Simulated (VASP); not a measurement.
# Ge2Sb2Se (P2_1/m) in VASP: single point with PBE

Aim: the single point of Ge2Sb2Se with PBE.

Program: VASP 6.6.1. These are calculated values, not measurements. Logs are shortened: lines on timing, memory, paths and dates and some standing lists are left out, and cuts for length are marked.

### Step 1. The cell of the first run

Symmetry: P2_1/m, No. 11, monoclinic system. The conventional cell has a = 5.271 Å, b = 5.276 Å, c = 8.885 Å, α = 90.00°, β = 90.29°, γ = 90.00°. Ge (site symmetry m) has 5 Sb at 2.73 to 2.77 Å and 1 Se at 3.00 Å within 3.6 Å. Within 3.8 Å of Ge (site symmetry m) lie 4 Sb at 2.78 Å and 4 Se at 3.48 to 3.49 Å and 4 Ge at 3.72 to 3.74 Å. Sb (site symmetry m) has 5 Ge at 2.73 to 2.78 Å and 1 Se at 3.15 Å within 3.6 Å. Sb (site symmetry m) has 4 Ge at 2.76 to 2.77 Å and 4 Se at 3.39 to 3.44 Å and 4 Sb at 3.71 to 3.75 Å within 3.8 Å. Within 4.0 Å of Se (site symmetry m) lie 9 Ge at 3.00 to 3.97 Å and 9 Sb at 3.15 to 3.99 Å.

The cell was generated, and may not be a known phase.

### Step 2. Single point, PBE

File INCAR:

```
PREC = Accurate
ENCUT = 500
EDIFF = 1E-6
ISMEAR = 0
SIGMA = 0.15
LREAL = F
LASPH = T
NELM = 120
ALGO = Normal
ISIF = 2
LWAVE = F
LCHARG = F
GGA = PE
NBANDS = 55
GGA_COMPAT = F
```

File KPOINTS:

```
regular mesh
0
Gamma
  3 3 1
```

File POSCAR:

```
Ge2Sb2Se
1.0
    5.2708146619      0.0000000000      0.0058763607
    0.0000000000      5.2764556475      0.0000000000
   -0.0555074365      0.0000000000      8.8847081678
Ge Sb Se
4 4 2
Direct
    0.7508285009      0.7500000000      0.9061463164
    0.2491714991      0.2500000000      0.0938536836
    0.2508252397      0.7500000000      0.4994238603
    0.7491747603      0.2500000000      0.5005761397
    0.7513995546      0.7500000000      0.5984171479
    0.2486004454      0.2500000000      0.4015828521
    0.2521461390      0.7500000000      0.0001103917
    0.7478538610      0.2500000000      0.9998896083
    0.7486448800      0.7500000000      0.2441909260
    0.2513551200      0.2500000000      0.7558090740
```

Potentials or basis: VASP PAW PBE potentials, release 64 (Ge_d, Sb, Se).

The run is started by

```
$ cat potpaw_PBE.64/Ge_d/POTCAR potpaw_PBE.64/Sb/POTCAR potpaw_PBE.64/Se/POTCAR > POTCAR
$ mpirun -np 1 vasp_std > vasp.out
```

OUTCAR:

```text
PREC = Accurate
   ENCUT = 500
   EDIFF = 1E-6
   ISMEAR = 0
   LREAL = F
   LASPH = T
   NELM = 120
   ISIF = 2
   GGA = PE

 ion  position               nearest neighbor table
   1  0.751  0.750  0.906-   5 2.73   7 2.76   8 2.77   8 2.77   7 2.77
   2  0.249  0.250  0.094-   6 2.73   8 2.76   7 2.77   7 2.77   8 2.77
   3  0.251  0.750  0.499-   5 2.78   6 2.78   6 2.78   5 2.78
   4  0.749  0.250  0.501-   6 2.78   5 2.78   5 2.78   6 2.78
   5  0.751  0.750  0.598-   1 2.73   3 2.78   4 2.78   4 2.78   3 2.78   9 3.15
   6  0.249  0.250  0.402-   2 2.73   4 2.78   3 2.78   3 2.78   4 2.78  10 3.15
   7  0.252  0.750  0.000-   1 2.76   2 2.77   2 2.77   1 2.77   8 3.71   8 3.71   8 3.75   8 3.75

   8  0.748  0.250  1.000-   2 2.76   1 2.77   1 2.77   2 2.77   7 3.71   7 3.71   7 3.75   7 3.75

   9  0.749  0.750  0.244-   5 3.15
  10  0.251  0.250  0.756-   6 3.15

  LATTYP: Found a simple monoclinic cell.
 ALAT       =     5.2708179376
 B/A-ratio  =     1.0010696082
 C/A-ratio  =     1.6856741521
 COS(beta)  =    -0.0051325350

  Lattice vectors:

 A1 = (   5.2708146619,   0.0000000000,   0.0058763607)
 A2 = (   0.0000000000,   5.2764556475,   0.0000000000)
 A3 = (  -0.0555074365,   0.0000000000,   8.8847081678)

Analysis of symmetry for initial positions (statically):
=====================================================================
 Subroutine PRICEL returns:
 Original cell was already a primitive cell.

 Routine SETGRP: Setting up the symmetry group for a
 simple monoclinic supercell.

 Subroutine GETGRP returns: Found  4 space group operations
 (whereof  2 operations were pure point group operations)
 out of a pool of  4 trial point group operations.

The static configuration has the point symmetry S_2 .
 The point group associated with its full space group is C_2h.

Analysis of symmetry for dynamics (positions and initial velocities):
=====================================================================
 Subroutine PRICEL returns:
 Original cell was already a primitive cell.

 Routine SETGRP: Setting up the symmetry group for a
 simple monoclinic supercell.

 Subroutine GETGRP returns: Found  4 space group operations
 (whereof  2 operations were pure point group operations)
 out of a pool of  4 trial point group operations.

The dynamic configuration has the point symmetry S_2 .
 The point group associated with its full space group is C_2h.

 Subroutine INISYM returns: Found  4 space group operations
 (whereof  2 operations are pure point group operations),
 and found     1 'primitive' translations

----------------------------------------------------------------------------------------

                                     Primitive cell

  volume of cell :     247.0963

  direct lattice vectors                    reciprocal lattice vectors
     5.270814662  0.000000000  0.005876361     0.189722671  0.000000000  0.001185297
     0.000000000  5.276455647  0.000000000     0.000000000  0.189521161  0.000000000
    -0.055507437  0.000000000  8.884708168    -0.000125483  0.000000000  0.112552153

  length of vectors
     5.270817938  5.276455647  8.884881558     0.189726373  0.189521161  0.112552223

  position of ions in fractional coordinates (direct lattice)
     0.750828501  0.750000000  0.906146316
     0.249171499  0.250000000  0.093853684
     0.250825240  0.750000000  0.499423860
     0.749174760  0.250000000  0.500576140
     0.751399555  0.750000000  0.598417148
     0.248600445  0.250000000  0.401582852
     0.252146139  0.750000000  0.000110392
     0.747853861  0.250000000  0.999889608
     0.748644880  0.750000000  0.244190926
     0.251355120  0.250000000  0.755809074

  ion indices of the primitive-cell ions
   primitive index   ion index
                 1           1
                 2           2
                 3           3
                 4           4
                 5           5
                 6           6
                 7           7
                 8           8
                 9           9
                10          10

----------------------------------------------------------------------------------------

 KPOINTS: regular mesh

Automatic generation of k-mesh.
 Grid dimensions read from file:
 generate k-points for:    3    3    1

 Generating k-lattice:

  Cartesian coordinates                     Fractional coordinates (reciprocal lattice)
     0.063240890  0.000000000  0.000395099     0.333333333  0.000000000  0.000000000
     0.000000000  0.063173720  0.000000000     0.000000000  0.333333333  0.000000000
    -0.000125483  0.000000000  0.112552153     0.000000000  0.000000000  1.000000000

  Length of vectors
     0.063242124  0.063173720  0.112552223

  Shift w.r.t. Gamma in fractional coordinates (k-lattice)
     0.000000000  0.000000000  0.000000000

 Subroutine IBZKPT returns following result:
 ===========================================

 Found      4 irreducible k-points:

 Following reciprocal coordinates:
            Coordinates               Weight
  0.000000  0.000000  0.000000      1.000000
  0.333333  0.000000  0.000000      2.000000
  0.000000  0.333333  0.000000      2.000000
  0.333333  0.333333  0.000000      4.000000
   k-points           NKPTS =      4   k-points in BZ     NKDIM =      4   number of bands    NBANDS=     55
   number of dos      NEDOS =    301   number of ions     NIONS =     10
   total plane-waves  NPLWV = 112000
   dimension x,y,z NGX =    40 NGY =   40 NGZ =   70
   dimension x,y,z NGXF=    80 NGYF=   80 NGZF=  140
   ions per type =               4   4   2
   NGX,Y,Z   is equivalent  to a cutoff of  12.62, 12.60, 13.10 a.u.
   NGXF,Y,Z  is equivalent  to a cutoff of  25.23, 25.21, 26.20 a.u.
 SYSTEM =  unknown system
   PREC   = accura    normal or accurate (medium, high low for compatibility)
   ISTART =      0    job   : 0-new  1-cont  2-samecut
   ICHARG =      2    charge: 1-file 2-atom 10-const
   ISPIN  =      1    spin polarized calculation?
   LNONCOLLINEAR =      F non collinear calculations
   LSORBIT =      F    spin-orbit coupling
   LASPH  =      T    aspherical Exc in radial PAW
   ENCUT  =  500.0 eV  36.75 Ry    6.06 a.u.   9.61  9.62 16.20*2*pi/ulx,y,z
   NELM   =    120;   NELMIN=  2; NELMDL= -5     # of ELM steps
   EDIFF  = 0.1E-05   stopping-criterion for ELM
   LREAL  =      F    real-space projection
   EDIFFG = 0.1E-04   stopping-criterion for IOM
   NSW    =      0    number of steps for IOM
   IBRION =     -1    ionic relax: 0-MD 1-quasi-New 2-CG
   NFREE  =      0    steps in history (QN), initial steepest desc. (CG)
   ISIF   =      2    stress and relaxation
   ISYM   =      2    0-nonsym 1-usesym 2-fastsym
   POTIM  = 0.5000    time-step for ionic-motion
   TEBEG  =    0.0;   TEEND  =   0.0 temperature during run
   PSTRESS=    0.0 pullay stress
   NELECT =      88.0000    total number of electrons
   NUPDOWN=      -1.0000    fix difference up-down
   EMIN   =  10.00;   EMAX   =-10.00  energy-range for DOS
   EFERMI =   0.00;   METHOD = LEGACY
   ISMEAR =     0;   SIGMA  =   0.15  broadening in eV -4-tet -1-fermi 0-gaus
   EFERMI_NEDOS =   21; number of points for ismear=-14 and -15
   IALGO  =     38    algorithm
   IMIX   =      4    mixing-type and parameters
     AMIX     =   0.40;   BMIX     =  1.00
     AMIX_MAG =   1.60;   BMIX_MAG =  1.00
  volume/ion in A,a.u.               =      24.71       166.75
  Fermi-wavevector in a.u.,A,eV,Ry     =   1.160416  2.192868 18.321128  1.346565
  Thomas-Fermi vector in A             =   2.296999
   LORBIT       =      0    0 simple, 1 ext, 2 COOP (PROOUT), +10 PAW based schemes
   GGA     = PE    functional components
   LHFCALC =     F    Hartree Fock is set to
   AEXX    =    0.0000 exact exchange contribution
   IVDW    =     0    specifies the selected vdW correction
   LEPSILON=     F    determine dielectric tensor
   LRPA    =     F    only Hartree local field effects (RPA)
 non-spin polarized calculation
 Gauss-broadening in eV      SIGMA  =   0.15
  energy-cutoff  :      500.00
  volume of cell :      247.10
 maximum number of plane-waves:      6287
 NGX is ok and might be reduce to    40

 number of electron      88.0000001 magnetization

 Free energy of the ion-electron system (eV)
  ---------------------------------------------------
  ext. energy  EPLUGINS =         0.00000000
  ---------------------------------------------------
  free energy    TOTEN  =       -40.72463513 eV

  energy without entropy =      -40.68795189  energy(sigma->0) =      -40.70629351

 E-fermi :   5.5455     XC(G=0): -10.0227

 val. band max:        5.3747336605   @ k =   0.0000   0.0000   0.0000
 cond. band min:       5.6083395284   @ k =   0.3333   0.3333   0.0000
 fundamental gap:      0.2336058678
 Fermi energy:         5.5454804655

 k-point     1 :       0.0000    0.0000    0.0000
  band No.  band energies     occupation
      1     -19.0533      2.00000
      2     -19.0450      2.00000
      3     -19.0312      2.00000
      4     -19.0310      2.00000
      5     -19.0280      2.00000
      6     -19.0277      2.00000
[... 47 lines left out ...]
     54      10.4054      0.00000
     55      10.4082      0.00000

 k-point     2 :       0.3333    0.0000    0.0000
  band No.  band energies     occupation
      1     -19.0510      2.00000
      2     -19.0468      2.00000
      3     -19.0302      2.00000
      4     -19.0301      2.00000
      5     -19.0286      2.00000
      6     -19.0286      2.00000
[... 47 lines left out ...]
     54      10.1100      0.00000
     55      10.3917      0.00000

 k-point     3 :       0.0000    0.3333    0.0000
  band No.  band energies     occupation
      1     -19.0509      2.00000
      2     -19.0468      2.00000
      3     -19.0304      2.00000
      4     -19.0300      2.00000
      5     -19.0288      2.00000
      6     -19.0284      2.00000
[... 47 lines left out ...]
     54      10.1019      0.00000
     55      10.3861      0.00000

 k-point     4 :       0.3333    0.3333    0.0000
  band No.  band energies     occupation
      1     -19.0499      2.00000
      2     -19.0478      2.00000
      3     -19.0315      2.00000
      4     -19.0307      2.00000
      5     -19.0278      2.00000
      6     -19.0270      2.00000
[... 47 lines left out ...]
     54       9.9910      0.00000
     55      10.3761      0.00000

------------------------ aborting loop because EDIFF is reached ----------------------------------------

  FORCE on cell =-STRESS in cart. coord.  units (eV):
  Direction    XX          YY          ZZ          XY          YZ          ZX
  --------------------------------------------------------------------------------------
  -------------------------------------------------------------------------------------
  Total        0.6462129      0.5511425     -0.0988875      0.0000000      0.0000000      0.0625221
  in kB        4.1900577      3.5736188     -0.6411885      0.0000000      0.0000000      0.4053948
  external PRESSURE =       2.3741627 kB  Pullay stress =       0.0000000 kB

 VOLUME and BASIS-vectors are now :
 -----------------------------------------------------------------------------
  energy-cutoff  :      500.00
  volume of cell :      247.10
      direct lattice vectors                 reciprocal lattice vectors
     5.270814662  0.000000000  0.005876361     0.189722671  0.000000000  0.001185297
     0.000000000  5.276455647  0.000000000     0.000000000  0.189521161  0.000000000
    -0.055507437  0.000000000  8.884708168    -0.000125483  0.000000000  0.112552153

 POSITION                                       TOTAL-FORCE (eV/Angst)
 -----------------------------------------------------------------------------------
      3.90718      3.95734      8.05526        -0.003976     -0.000000     -0.004451
      1.30813      1.31911      0.83533         0.003976     -0.000000      0.004451
      1.29433      3.95734      4.43871        -0.003630     -0.000000      0.002900
      3.92098      1.31911      4.45188         0.003630     -0.000000     -0.002900
      3.92727      3.95734      5.32118        -0.000789      0.000000      0.054233
      1.28804      1.31911      3.56941         0.000789     -0.000000     -0.054233
      1.32901      3.95734      0.00246         0.001317     -0.000000      0.001991
      3.88630      1.31911      8.88812        -0.001317     -0.000000     -0.001991
      3.93241      3.95734      2.17396         0.006556      0.000000     -0.049597
      1.28289      1.31911      6.71662        -0.006556     -0.000000      0.049597
 -----------------------------------------------------------------------------------
    total drift:                               -0.000000      0.000000     -0.000000

  FREE ENERGIE OF THE ION-ELECTRON SYSTEM (eV)
  ---------------------------------------------------
  free  energy   TOTEN  =       -40.7246351289 eV

  energy  without entropy=      -40.6879518887  energy(sigma->0) =      -40.70629351
```

Wall time 58 s (1 thread of Intel Xeon (Emerald Rapids), shared host); peak memory 0.35 GiB.

What came out:

```yaml
Free_energy: -40.7246 eV
Pressure: 0.2 GPa
Largest_force: 0.054 eV/Å
Band_gap_on_the_k_mesh: zero (bands 44 and 45 overlap by 0.48 eV)
```

Forces on the atoms (eV/Å):
```
Ge  -0.004  0.000 -0.004
Ge   0.004  0.000  0.004
Ge  -0.004  0.000  0.003
Ge   0.004  0.000 -0.003
Sb  -0.001  0.000  0.054
Sb   0.001  0.000 -0.054
Sb   0.001  0.000  0.002
Sb  -0.001  0.000 -0.002
Se   0.007  0.000 -0.050
Se  -0.007  0.000  0.050
```

Stress tensor (GPa, compression positive):
```
 0.42  0.00  0.04
 0.00  0.36  0.00
 0.04  0.00 -0.06
```

Caveat: the k points lie up to 0.71 Å⁻¹ apart; semilocal functionals underestimate gaps, and a narrow one can read as zero; spin-orbit coupling is left out, which moves the levels of the heavy elements.

The gap in the log of VASP goes by the Fermi energy; the results here count the filled bands.